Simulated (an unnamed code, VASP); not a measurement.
**Re in VASP and in the unnamed code**

The input INCAR:

```
PREC = Accurate ; ENCUT = 520
EDIFF = 1E-6 ; ISMEAR = -1
SIGMA = 0.1 ; LREAL = F
LASPH = T ; NELM = 100
ALGO = Normal ; ISIF = 2
LWAVE = F ; LCHARG = F
GGA = RP ; NBANDS = 14
```

The input KPOINTS:

```
regular mesh
0
Gamma
  21 21 12
```

The input POSCAR:

```
Re
1.0
    2.8230559408      0.0000000000      0.0000000000
   -1.4115279704      2.4448381611      0.0000000000
    0.0000000000      0.0000000000      4.5548707589
Re
2
Direct
    0.3333333333      0.6666666667      0.2500000000
    0.6666666667      0.3333333333      0.7500000000
```

Input for the unnamed code:

```yaml
crystal:
  lattice:
    - [2.823055942, 0.0, 0.0]
    - [-1.411527971, 2.4448381621, 0.0]
    - [0.0, 0.0, 4.5548707597]
  atoms:
    - { symbol: Re, position: [0.3333333333, 0.6666666667, 0.25] }
    - { symbol: Re, position: [0.6666666667, 0.3333333333, 0.75] }
hamiltonian:
  xc: rpbe
  pseudopotentials:
    kind: paw
    paw:
      Re: "pseudopotentials/Re.paw"
basis:
  ecutwfc: 420
  fft_grid_basis: typed
kpoints:
  mp_grid: { grid: [21, 21, 12], shift: [0, 0, 0] }
magnetization:
  spin_polarized: false
scf:
  occupations: { method: fermi_dirac, width: 0.1 }
output:
  stress: true
```

Alike in both runs: task single point; functional RPBE; k mesh 21 × 21 × 12; occupations fermi-dirac, width 0.1 eV; no spin polarisation.

```csv
,VASP,unnamed code
version,VASP 6.6.1,unnamed code
potentials or method,"VASP PAW PBE potentials, release 64 (Re)","plane waves (420 eV) with PAW, scalar-relativistic"
plane-wave cutoff (eV),520,420
valence electrons in the cell,14,30
```

The unnamed code gave:

| Item | Value |
| --- | --- |
| pressure (GPa) | -12.6 |
| traceless stress, the component that is largest in VASP (GPa) | 0.00 |

Q: Estimate VASP's values.

A: Pressure (GPa): -13.5; traceless stress, the component that is largest in VASP (GPa): -0.15.

VASP's potentials were made for PBE, not for RPBE. With one functional, cell and mesh, what is left measures potentials, basis and numerics. VASP's potentials hold 14 valence electrons a cell and the unnamed code's 30, so a difference there can come from the potentials and not from the codes.

Neither program's run includes spin-orbit coupling.
